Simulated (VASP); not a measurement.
# MgSe (F-43m) in VASP: further runs

MgSe is run at these levels: revPBE, BLYP; tasks: single point.

All numbers are computed with VASP 6.6.1; they aren't measurements. Logs are shortened: lines on timing, memory, paths and dates and some standing lists are left out, and cuts for length are marked.

## Step 1: The cell of the first run

The structure is cubic, space group F-43m (No. 216). The conventional cell has a = 5.938 Å, b = 5.938 Å, c = 5.938 Å, α = 90.00°, β = 90.00°, γ = 90.00°. Within 3.4 Å of Mg (site symmetry -43m) lie 4 Se at 2.57 Å. Within 3.4 Å of Se (site symmetry -43m) lie 4 Mg at 2.57 Å.

## Step 2: Single point, revPBE

INCAR

```
SYSTEM = MgSe
PREC = Accurate
ENCUT = 600
EDIFF = 1E-6
ISMEAR = 0
SIGMA = 0.01
LREAL = .FALSE.
LASPH = .TRUE.
NELM = 120
ALGO = Normal
ISIF = 2
LWAVE = .FALSE.
LCHARG = .TRUE.
GGA = RE
LELF = .TRUE.
LVHAR = .TRUE.
NBANDS = 11
GGA_COMPAT = .FALSE.
```

KPOINTS

```
Automatic mesh
0
G
  4 4 4
  0 0 0
```

POSCAR

```
MgSe
1.0
    0.0000000000      2.9689276942      2.9689276942
    2.9689276942      0.0000000000      2.9689276942
    2.9689276942      2.9689276942      0.0000000000
Mg Se
1 1
Direct
    0.0000000000      0.0000000000      0.0000000000
    0.2500000000      0.2500000000      0.2500000000
```

Potentials or basis: VASP PAW PBE potentials, release 64 (Mg, Se).

The run is started by

```
> cat potpaw_PBE.64/Mg/POTCAR potpaw_PBE.64/Se/POTCAR > POTCAR
> mpirun -np 1 vasp_std > vasp.out
```

OUTCAR:

```text
SYSTEM = MgSe
   PREC = Accurate
   ENCUT = 600
   EDIFF = 1E-6
   ISMEAR = 0
   LREAL = .FALSE.
   LASPH = .TRUE.
   NELM = 120
   ISIF = 2
   GGA = RE

 ion  position               nearest neighbor table
   1  0.000  0.000  0.000-   2 2.57   2 2.57   2 2.57   2 2.57
   2  0.250  0.250  0.250-   1 2.57   1 2.57   1 2.57   1 2.57

  LATTYP: Found a face centered cubic cell.
 ALAT       =     5.9378553884

  Lattice vectors:

 A1 = (   0.0000000000,   2.9689276942,   2.9689276942)
 A2 = (   2.9689276942,   0.0000000000,   2.9689276942)
 A3 = (   2.9689276942,   2.9689276942,   0.0000000000)

Analysis of symmetry for initial positions (statically):
=====================================================================
 Subroutine PRICEL returns:
 Original cell was already a primitive cell.

 Routine SETGRP: Setting up the symmetry group for a
 face centered cubic supercell.

 Subroutine GETGRP returns: Found 24 space group operations
 (whereof 24 operations were pure point group operations)
 out of a pool of 48 trial point group operations.

The static configuration has the point symmetry T_d .

Analysis of symmetry for dynamics (positions and initial velocities):
=====================================================================
 Subroutine PRICEL returns:
 Original cell was already a primitive cell.

 Routine SETGRP: Setting up the symmetry group for a
 face centered cubic supercell.

 Subroutine GETGRP returns: Found 24 space group operations
 (whereof 24 operations were pure point group operations)
 out of a pool of 48 trial point group operations.

The dynamic configuration has the point symmetry T_d .

 Subroutine INISYM returns: Found 24 space group operations
 (whereof 24 operations are pure point group operations),
 and found     1 'primitive' translations

----------------------------------------------------------------------------------------

                                     Primitive cell

  volume of cell :      52.3394

  direct lattice vectors                    reciprocal lattice vectors
     0.000000000  2.968927694  2.968927694    -0.168410972  0.168410972  0.168410972
     2.968927694  0.000000000  2.968927694     0.168410972 -0.168410972  0.168410972
     2.968927694  2.968927694  0.000000000     0.168410972  0.168410972 -0.168410972

  length of vectors
     4.198697811  4.198697811  4.198697811     0.291696361  0.291696361  0.291696361

  position of ions in fractional coordinates (direct lattice)
     0.000000000  0.000000000  0.000000000
     0.250000000  0.250000000  0.250000000

  ion indices of the primitive-cell ions
   primitive index   ion index
                 1           1
                 2           2

----------------------------------------------------------------------------------------

 KPOINTS: Automatic mesh

Automatic generation of k-mesh.
 Grid dimensions read from file:
 generate k-points for:    4    4    4

 Generating k-lattice:

  Cartesian coordinates                     Fractional coordinates (reciprocal lattice)
    -0.042102743  0.042102743  0.042102743     0.250000000  0.000000000  0.000000000
     0.042102743 -0.042102743  0.042102743     0.000000000  0.250000000  0.000000000
     0.042102743  0.042102743 -0.042102743     0.000000000  0.000000000  0.250000000

  Length of vectors
     0.072924090  0.072924090  0.072924090

  Shift w.r.t. Gamma in fractional coordinates (k-lattice)
     0.000000000  0.000000000  0.000000000

 Subroutine IBZKPT returns following result:
 ===========================================

 Found      8 irreducible k-points:

 Following reciprocal coordinates:
            Coordinates               Weight
  0.000000  0.000000  0.000000      1.000000
  0.250000  0.000000  0.000000      8.000000
  0.500000  0.000000  0.000000      4.000000
  0.250000  0.250000  0.000000      6.000000
  0.500000  0.250000  0.000000     24.000000
 -0.250000  0.250000  0.000000     12.000000
  0.500000  0.500000  0.000000      3.000000
 -0.250000  0.500000  0.250000      6.000000
   k-points           NKPTS =      8   k-points in BZ     NKDIM =      8   number of bands    NBANDS=     11
   number of dos      NEDOS =    301   number of ions     NIONS =      2
   total plane-waves  NPLWV =  46656
   dimension x,y,z NGX =    36 NGY =   36 NGZ =   36
   dimension x,y,z NGXF=    72 NGYF=   72 NGZF=   72
   ions per type =               1   1
   NGX,Y,Z   is equivalent  to a cutoff of  14.25, 14.25, 14.25 a.u.
   NGXF,Y,Z  is equivalent  to a cutoff of  28.51, 28.51, 28.51 a.u.
 SYSTEM =  MgSe
   PREC   = accura    normal or accurate (medium, high low for compatibility)
   ISTART =      0    job   : 0-new  1-cont  2-samecut
   ICHARG =      2    charge: 1-file 2-atom 10-const
   ISPIN  =      1    spin polarized calculation?
   LNONCOLLINEAR =      F non collinear calculations
   LSORBIT =      F    spin-orbit coupling
   LASPH  =      T    aspherical Exc in radial PAW
   ENCUT  =  600.0 eV  44.10 Ry    6.64 a.u.   8.39  8.39  8.39*2*pi/ulx,y,z
   NELM   =    120;   NELMIN=  2; NELMDL= -5     # of ELM steps
   EDIFF  = 0.1E-05   stopping-criterion for ELM
   LREAL  =      F    real-space projection
   EDIFFG = 0.1E-04   stopping-criterion for IOM
   NSW    =      0    number of steps for IOM
   IBRION =     -1    ionic relax: 0-MD 1-quasi-New 2-CG
   NFREE  =      0    steps in history (QN), initial steepest desc. (CG)
   ISIF   =      2    stress and relaxation
   ISYM   =      2    0-nonsym 1-usesym 2-fastsym
   POTIM  = 0.5000    time-step for ionic-motion
   TEBEG  =    0.0;   TEEND  =   0.0 temperature during run
   PSTRESS=    0.0 pullay stress
   NELECT =       8.0000    total number of electrons
   NUPDOWN=      -1.0000    fix difference up-down
   EMIN   =  10.00;   EMAX   =-10.00  energy-range for DOS
   EFERMI =   0.00;   METHOD = LEGACY
   ISMEAR =     0;   SIGMA  =   0.01  broadening in eV -4-tet -1-fermi 0-gaus
   EFERMI_NEDOS =   21; number of points for ismear=-14 and -15
   IALGO  =     38    algorithm
   IMIX   =      4    mixing-type and parameters
     AMIX     =   0.40;   BMIX     =  1.00
     AMIX_MAG =   1.60;   BMIX_MAG =  1.00
  volume/ion in A,a.u.               =      26.17       176.60
  Fermi-wavevector in a.u.,A,eV,Ry     =   0.875310  1.654096 10.424342  0.766168
  Thomas-Fermi vector in A             =   1.994963
   LORBIT       =      0    0 simple, 1 ext, 2 COOP (PROOUT), +10 PAW based schemes
   GGA     = RE    functional components
   LHFCALC =     F    Hartree Fock is set to
   AEXX    =    0.0000 exact exchange contribution
   IVDW    =     0    specifies the selected vdW correction
   LEPSILON=     F    determine dielectric tensor
   LRPA    =     F    only Hartree local field effects (RPA)
 non-spin polarized calculation
 Gauss-broadening in eV      SIGMA  =   0.01
  energy-cutoff  :      600.00
  volume of cell :       52.34
 maximum number of plane-waves:      1807
 NGX is ok and might be reduce to    36
   NGX = 17   NGY = 17   NGZ = 17

 number of electron       8.0000000 magnetization

 Free energy of the ion-electron system (eV)
  ---------------------------------------------------
  ext. energy  EPLUGINS =         0.00000000
  ---------------------------------------------------
  free energy    TOTEN  =        -7.06219997 eV

  energy without entropy =       -7.06219997  energy(sigma->0) =       -7.06219997

 E-fermi :   0.8600     XC(G=0):  -8.0379

 val. band max:        0.7904857494   @ k =   0.0000   0.0000   0.0000
 cond. band min:       3.6003063017   @ k =   0.0000   0.0000   0.0000
 fundamental gap:      2.8098205524
 Fermi energy:         0.8599665296

 k-point     1 :       0.0000    0.0000    0.0000
  band No.  band energies     occupation
      1     -10.7882      2.00000
      2       0.7905      2.00000
      3       0.7905      2.00000
      4       0.7905      2.00000
      5       3.6003      0.00000
      6       7.9759      0.00000
      7       7.9759      0.00000
      8       7.9759      0.00000
      9      11.1013      0.00000
     10      11.1013      0.00000
     11      12.6874      0.00000

 k-point     2 :       0.2500    0.0000    0.0000
  band No.  band energies     occupation
      1     -10.5268      2.00000
      2      -1.1547      2.00000
      3       0.5957      2.00000
      4       0.5957      2.00000
      5       5.1078      0.00000
      6       8.0706      0.00000
      7       8.2354      0.00000
      8       8.2354      0.00000
      9      10.5754      0.00000
     10      10.5754      0.00000
     11      11.8383      0.00000

 k-point     3 :       0.5000    0.0000    0.0000
  band No.  band energies     occupation
      1     -10.2271      2.00000
      2      -2.3903      2.00000
      3       0.4254      2.00000
      4       0.4254      2.00000
      5       5.1484      0.00000
      6       7.7905      0.00000
      7       7.7905      0.00000
      8       9.1269      0.00000
      9      12.5607      0.00000
     10      13.6022      0.00000
     11      13.6022      0.00000

 k-point     4 :       0.2500    0.2500    0.0000
  band No.  band energies     occupation
      1     -10.4404      2.00000
      2      -1.0670      2.00000
      3       0.1757      2.00000
      4       0.1757      2.00000
      5       5.5148      0.00000
      6       6.5376      0.00000
      7       8.6637      0.00000
      8       9.5714      0.00000
      9       9.5714      0.00000
     10      12.1030      0.00000
     11      15.1206      0.00000

 k-point     5 :       0.5000    0.2500    0.0000
  band No.  band energies     occupation
      1     -10.1397      2.00000
      2      -1.9475      2.00000
      3      -0.5996      2.00000
      4       0.0210      2.00000
      5       5.5230      0.00000
      6       7.2777      0.00000
      7       8.6689      0.00000
      8       9.4544      0.00000
      9      11.6879      0.00000
     10      13.5681      0.00000
     11      14.5973      0.00000

 k-point     6 :      -0.2500    0.2500    0.0000
  band No.  band energies     occupation
      1     -10.2393      2.00000
      2      -1.7258      2.00000
      3      -0.6755      2.00000
      4       0.4041      2.00000
      5       6.4287      0.00000
      6       7.2766      0.00000
      7       8.2706      0.00000
      8       8.8358      0.00000
      9      10.1187      0.00000
     10      12.8365      0.00000
     11      14.2316      0.00000

 k-point     7 :       0.5000    0.5000    0.0000
  band No.  band energies     occupation
      1     -10.0436      2.00000
      2      -2.1229      2.00000
      3      -0.3127      2.00000
      4      -0.3127      2.00000
      5       4.3305      0.00000
      6       5.7853      0.00000
      7      11.6843      0.00000
      8      12.2113      0.00000
      9      12.2113      0.00000
     10      14.3887      0.00000
     11      14.3888      0.00000

 k-point     8 :      -0.2500    0.5000    0.2500
  band No.  band energies     occupation
      1     -10.0377      2.00000
      2      -1.6649      2.00000
      3      -1.0733      2.00000
      4      -0.5932      2.00000
      5       6.0914      0.00000
      6       8.0253      0.00000
      7       8.4347      0.00000
      8       8.6004      0.00000
      9      12.4494      0.00000
     10      13.7559      0.00000
     11      14.3203      0.00000

------------------------ aborting loop because EDIFF is reached ----------------------------------------

  FORCE on cell =-STRESS in cart. coord.  units (eV):
  Direction    XX          YY          ZZ          XY          YZ          ZX
  --------------------------------------------------------------------------------------
  -------------------------------------------------------------------------------------
  Total        0.8384899      0.8384899      0.8384899      0.0000000      0.0000000     -0.0000000
  in kB       25.6672625     25.6672625     25.6672625      0.0000000      0.0000000     -0.0000000
  external PRESSURE =      25.6672625 kB  Pullay stress =       0.0000000 kB

 VOLUME and BASIS-vectors are now :
 -----------------------------------------------------------------------------
  energy-cutoff  :      600.00
  volume of cell :       52.34
      direct lattice vectors                 reciprocal lattice vectors
     0.000000000  2.968927694  2.968927694    -0.168410972  0.168410972  0.168410972
     2.968927694  0.000000000  2.968927694     0.168410972 -0.168410972  0.168410972
     2.968927694  2.968927694  0.000000000     0.168410972  0.168410972 -0.168410972

 POSITION                                       TOTAL-FORCE (eV/Angst)
 -----------------------------------------------------------------------------------
      0.00000      0.00000      0.00000        -0.000000     -0.000000     -0.000000
      1.48446      1.48446      1.48446         0.000000      0.000000      0.000000
 -----------------------------------------------------------------------------------
    total drift:                                0.000000      0.000000      0.000000

  FREE ENERGIE OF THE ION-ELECTRON SYSTEM (eV)
  ---------------------------------------------------
  free  energy   TOTEN  =        -7.0621999711 eV

  energy  without entropy=       -7.0621999711  energy(sigma->0) =       -7.06219997
```

Wall time 20 s (1 thread of Intel Xeon 8259CL, shared host); peak memory 0.2 GiB.

What came out:

```
Free energy            : -7.0622 eV
Pressure               : 2.6 GPa
Band gap on the k mesh : 2.81 eV, direct
```

Levels at points of the mesh, in eV from the valence-band top:
| k point | band 1 | band 2 | band 3 | band 4 | band 5 | band 6 | band 7 | band 8 | band 9 |
| --- | --- | --- | --- | --- | --- | --- | --- | --- | --- |
| (0.00, 0.00, 0.00) | -11.58 | 0.00 | 0.00 | 0.00 | 2.81 | 7.19 | 7.19 | 7.19 | 10.31 |
| (0.50, 0.00, 0.00) | -11.02 | -3.18 | -0.37 | -0.37 | 4.36 | 7.00 | 7.00 | 8.34 | 11.77 |
| (0.50, 0.50, 0.00) | -10.83 | -2.91 | -1.10 | -1.10 | 3.54 | 4.99 | 10.89 | 11.42 | 11.42 |

Caveat: the k points lie up to 0.46 Å⁻¹ apart; the PAW data sets were made with another functional, which shifts forces and pressure a little. As with any semilocal functional, this revPBE gap is likely too small.

## Step 3: Single point, BLYP

INCAR

```
  PREC = Accurate
  ENCUT = 600
  EDIFF = 1E-6
  ISMEAR = -1
  SIGMA = 0.051703999572871064
  LREAL = False
  LASPH = True
  NELM = 120
  ALGO = Normal
  ISIF = 2
  LWAVE = False
  LCHARG = False
  GGA = B5
  ALDAX = 1.0
  AGGAX = 1.0
  AGGAC = 1.0
  ALDAC = 0.0
  NBANDS = 11
  GGA_COMPAT = False
```

KPOINTS

```
regular mesh
0
Gamma
  4 4 4
```

POSCAR is that of step 2.

Potentials or basis: VASP PAW PBE potentials, release 64 (Mg, Se).

The run is started by

```
> cat potpaw_PBE.64/Mg/POTCAR potpaw_PBE.64/Se/POTCAR > POTCAR
> mpirun -np 1 vasp_std > vasp.out
```

It took 38 s on 1 thread of Intel Xeon 8259CL, shared host; peak memory 0.2 GiB.

The run converged. Its results:

| Quantity | Value |
| --- | --- |
| Free energy | -6.6506 eV |
| Pressure | 2.9 GPa |
| Band gap on the k mesh | 2.78 eV, direct |

Levels at points of the mesh, in eV from the valence-band top:
```
           k point  band 1  band 2  band 3  band 4  band 5  band 6  band 7  band 8  band 9
(0.00, 0.00, 0.00)  -11.62    0.00    0.00    0.00    2.78    7.17    7.17    7.17   10.36
(0.50, 0.00, 0.00)  -11.06   -3.17   -0.36   -0.36    4.30    7.02    7.02    8.46   11.73
(0.50, 0.50, 0.00)  -10.88   -2.92   -1.10   -1.10    3.64    4.96   10.84   11.37   11.37
```

Caveat: the k points lie up to 0.46 Å⁻¹ apart; the PAW data sets were made with another functional, which shifts forces and pressure a little. As with any semilocal functional, this BLYP gap is likely too small.
